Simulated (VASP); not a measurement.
# Be2S (I-42d) in VASP: single point with PBE

Aim: the single point of Be2S with PBE.

Program: VASP 6.6.1. These are calculated values, not measurements. Logs are shortened: lines on timing, memory, paths and dates and some standing lists are left out, and cuts for length are marked.

## (1) The cell of the first run

Symmetry: I-42d, No. 122, tetragonal system. The conventional cell has a = 4.127 Å, b = 4.127 Å, c = 8.931 Å, α = 90.00°, β = 90.00°, γ = 90.00°. Within 2.7 Å of Be (site symmetry 2) lie 2 S at 2.06 Å and 2 Be at 2.46 Å. Within 2.7 Å of S (site symmetry -4) lie 4 Be at 2.06 Å.

The cell was generated, and may not be a known phase.

## (2) Single point, PBE

File INCAR:

```
PREC = Accurate ; ENCUT = 600
EDIFF = 1E-6 ; ISMEAR = 0
SIGMA = 0.1 ; LREAL = F
LASPH = T ; NELM = 120
ALGO = Normal ; ISIF = 2
LWAVE = F ; LCHARG = F
GGA = PE ; NBANDS = 19
GGA_COMPAT = F
```

File KPOINTS:

```
regular mesh
0
Gamma
  6 6 6
```

File POSCAR:

```
Be2S
1.0
   -2.0633431241      2.0633431241      4.4654311898
    2.0633431241     -2.0633431241      4.4654311898
    2.0633431241      2.0633431241     -4.4654311898
Be S
4 2
Direct
    0.3750000000      0.9626750461      0.0876750461
    0.0373249539      0.1250000000      0.4123249539
    0.8750000000      0.2873249539      0.9123249539
    0.7126750461      0.6250000000      0.5876750461
    0.5000000000      0.5000000000      0.0000000000
    0.2500000000      0.7500000000      0.5000000000
```

Potentials or basis: VASP PAW PBE potentials, release 64 (Be, S).

Command:

```
$ cat potpaw_PBE.64/Be/POTCAR potpaw_PBE.64/S/POTCAR > POTCAR
$ mpirun -np 1 vasp_std > vasp.out
```

OUTCAR:

```text
PREC = Accurate
   ENCUT = 600
   EDIFF = 1E-6
   ISMEAR = 0
   LREAL = F
   LASPH = T
   NELM = 120
   ISIF = 2
   GGA = PE

 ion  position               nearest neighbor table
   1  0.375  0.963  0.088-   5 2.06   6 2.06
   2  0.037  0.125  0.412-   5 2.06   6 2.06
   3  0.875  0.287  0.912-   6 2.06   5 2.06
   4  0.713  0.625  0.588-   6 2.06   5 2.06
   5  0.500  0.500  0.000-   4 2.06   1 2.06   3 2.06   2 2.06
   6  0.250  0.750  0.500-   1 2.06   2 2.06   4 2.06   3 2.06

  LATTYP: Found a body centered tetragonal cell.
 ALAT       =     4.1266862482
 C/A-ratio  =     2.1641728599

  Lattice vectors:

 A1 = (  -2.0633431241,   2.0633431241,   4.4654311898)
 A2 = (   2.0633431241,  -2.0633431241,   4.4654311898)
 A3 = (   2.0633431241,   2.0633431241,  -4.4654311898)

Analysis of symmetry for initial positions (statically):
=====================================================================
 Subroutine PRICEL returns:
 Original cell was already a primitive cell.

 Routine SETGRP: Setting up the symmetry group for a
 body centered tetragonal supercell.

 Subroutine GETGRP returns: Found  8 space group operations
 (whereof  4 operations were pure point group operations)
 out of a pool of 16 trial point group operations.

The static configuration has the point symmetry S_4 .
 The point group associated with its full space group is D_2d.

Analysis of symmetry for dynamics (positions and initial velocities):
=====================================================================
 Subroutine PRICEL returns:
 Original cell was already a primitive cell.

 Routine SETGRP: Setting up the symmetry group for a
 body centered tetragonal supercell.

 Subroutine GETGRP returns: Found  8 space group operations
 (whereof  4 operations were pure point group operations)
 out of a pool of 16 trial point group operations.

The dynamic configuration has the point symmetry S_4 .
 The point group associated with its full space group is D_2d.

 Subroutine INISYM returns: Found  8 space group operations
 (whereof  4 operations are pure point group operations),
 and found     1 'primitive' translations

----------------------------------------------------------------------------------------

                                     Primitive cell
[... 94 lines left out ...]
   LNONCOLLINEAR =      F non collinear calculations
   LSORBIT =      F    spin-orbit coupling
   LASPH  =      T    aspherical Exc in radial PAW
   ENCUT  =  600.0 eV  44.10 Ry    6.64 a.u.  10.65 10.65 10.65*2*pi/ulx,y,z
   NELM   =    120;   NELMIN=  2; NELMDL= -5     # of ELM steps
   EDIFF  = 0.1E-05   stopping-criterion for ELM
   LREAL  =      F    real-space projection
   EDIFFG = 0.1E-04   stopping-criterion for IOM
   NSW    =      0    number of steps for IOM
   IBRION =     -1    ionic relax: 0-MD 1-quasi-New 2-CG
   NFREE  =      0    steps in history (QN), initial steepest desc. (CG)
   ISIF   =      2    stress and relaxation
   ISYM   =      2    0-nonsym 1-usesym 2-fastsym
   POTIM  = 0.5000    time-step for ionic-motion
   TEBEG  =    0.0;   TEEND  =   0.0 temperature during run
   PSTRESS=    0.0 pullay stress
   NELECT =      20.0000    total number of electrons
   NUPDOWN=      -1.0000    fix difference up-down
   EMIN   =  10.00;   EMAX   =-10.00  energy-range for DOS
   EFERMI =   0.00;   METHOD = LEGACY
   ISMEAR =     0;   SIGMA  =   0.10  broadening in eV -4-tet -1-fermi 0-gaus
   EFERMI_NEDOS =   21; number of points for ismear=-14 and -15
   IALGO  =     38    algorithm
   IMIX   =      4    mixing-type and parameters
     AMIX     =   0.40;   BMIX     =  1.00
     AMIX_MAG =   1.60;   BMIX_MAG =  1.00
  volume/ion in A,a.u.               =      12.67        85.53
  Fermi-wavevector in a.u.,A,eV,Ry     =   1.048889  1.982112 14.968687  1.100167
  Thomas-Fermi vector in A             =   2.183829
   LORBIT       =      0    0 simple, 1 ext, 2 COOP (PROOUT), +10 PAW based schemes
   GGA     = PE    functional components
   LHFCALC =     F    Hartree Fock is set to
   AEXX    =    0.0000 exact exchange contribution
   IVDW    =     0    specifies the selected vdW correction
   LEPSILON=     F    determine dielectric tensor
   LRPA    =     F    only Hartree local field effects (RPA)
 non-spin polarized calculation
 Gauss-broadening in eV      SIGMA  =   0.10
  energy-cutoff  :      600.00
  volume of cell :       76.04
 maximum number of plane-waves:      2573
 NGX is ok and might be reduce to    48

 number of electron      20.0000001 magnetization

 Free energy of the ion-electron system (eV)
  ---------------------------------------------------
  ext. energy  EPLUGINS =         0.00000000
  ---------------------------------------------------
  free energy    TOTEN  =       -23.66488775 eV

  energy without entropy =      -23.66467978  energy(sigma->0) =      -23.66478376

 E-fermi :   5.4022     XC(G=0):  -9.9770

 val. band max:        5.2162499966   @ k =  -0.3333   0.3333   0.1667
 cond. band min:       5.5096063413   @ k =   0.0000   0.0000   0.0000
 fundamental gap:      0.2933563447
 Fermi energy:         5.4022115381

 k-point     1 :       0.0000    0.0000    0.0000
  band No.  band energies     occupation
      1      -9.6862      2.00000
      2      -7.0310      2.00000
      3      -0.7320      2.00000
      4       0.7689      2.00000
      5       0.7689      2.00000
      6       1.4363      2.00000
[... 505 lines left out ...]
      6       1.7541      2.00000
[... 11 lines left out ...]
     18      12.5690      0.00000
     19      13.2999      0.00000

 [... further k-points ...]
[... 5 lines left out ...]
  --------------------------------------------------------------------------------------
  -------------------------------------------------------------------------------------
  Total       -0.1817600     -0.1817600     -0.1057654      0.0000000      0.0000000      0.0000000
  in kB       -3.8295051     -3.8295051     -2.2283736      0.0000000      0.0000000      0.0000000
  external PRESSURE =      -3.2957946 kB  Pullay stress =       0.0000000 kB

 VOLUME and BASIS-vectors are now :
 -----------------------------------------------------------------------------
  energy-cutoff  :      600.00
  volume of cell :       76.04
      direct lattice vectors                 reciprocal lattice vectors
    -2.063343124  2.063343124  4.465431190     0.000000000  0.242325183  0.111971270
     2.063343124 -2.063343124  4.465431190     0.242325183  0.000000000  0.111971270
     2.063343124  2.063343124 -4.465431190     0.242325183  0.242325183  0.000000000

 POSITION                                       TOTAL-FORCE (eV/Angst)
 -----------------------------------------------------------------------------------
      1.39348     -1.03167      5.58179         0.009215     -0.000000     -0.000000
      1.03167      0.66986     -1.11636         0.000000     -0.009215      0.000000
      0.66986      3.09501      1.11636        -0.009215      0.000000      0.000000
      1.03167      1.39348      3.34907        -0.000000      0.009215     -0.000000
      0.00000      0.00000      4.46543         0.000000     -0.000000      0.000000
      2.06334      0.00000      2.23272         0.000000      0.000000      0.000000
 -----------------------------------------------------------------------------------
    total drift:                               -0.000000     -0.000000     -0.000000

  FREE ENERGIE OF THE ION-ELECTRON SYSTEM (eV)
  ---------------------------------------------------
  free  energy   TOTEN  =       -23.6648877477 eV

  energy  without entropy=      -23.6646797806  energy(sigma->0) =      -23.66478376
```

stdout:

```text
POSCAR found type information on POSCAR BeS
 POSCAR found :  2 types and       6 ions
 scaLAPACK will be used
 LDA part: xc-table for (Slater+PW92), standard interpolation
 POSCAR, INCAR and KPOINTS ok, starting setup
 FFT: planning ... GRIDC
 FFT: planning ... GRID_SOFT
 FFT: planning ... GRID
 WAVECAR not read
 entering main loop
```

Run time: 76 s. Hardware: 1 thread of Intel Xeon (Emerald Rapids), shared host; peak memory 0.31 GiB.

What came out:

```
Free energy            : -23.6649 eV
Pressure               : -0.3 GPa
Largest force          : 0.009 eV/Å
Band gap on the k mesh : 0.29 eV (least direct gap 1.48 eV)
```

Forces in eV/Å, atoms in the order of the input:
```
Be   0.009  0.000  0.000
Be   0.000 -0.009  0.000
Be  -0.009  0.000  0.000
Be   0.000  0.009  0.000
S    0.000  0.000  0.000
S    0.000  0.000  0.000
```

Stress tensor (GPa, compression positive):
```
-0.38  0.00  0.00
 0.00 -0.38  0.00
 0.00  0.00 -0.22
```

A k mesh can miss the band edges.
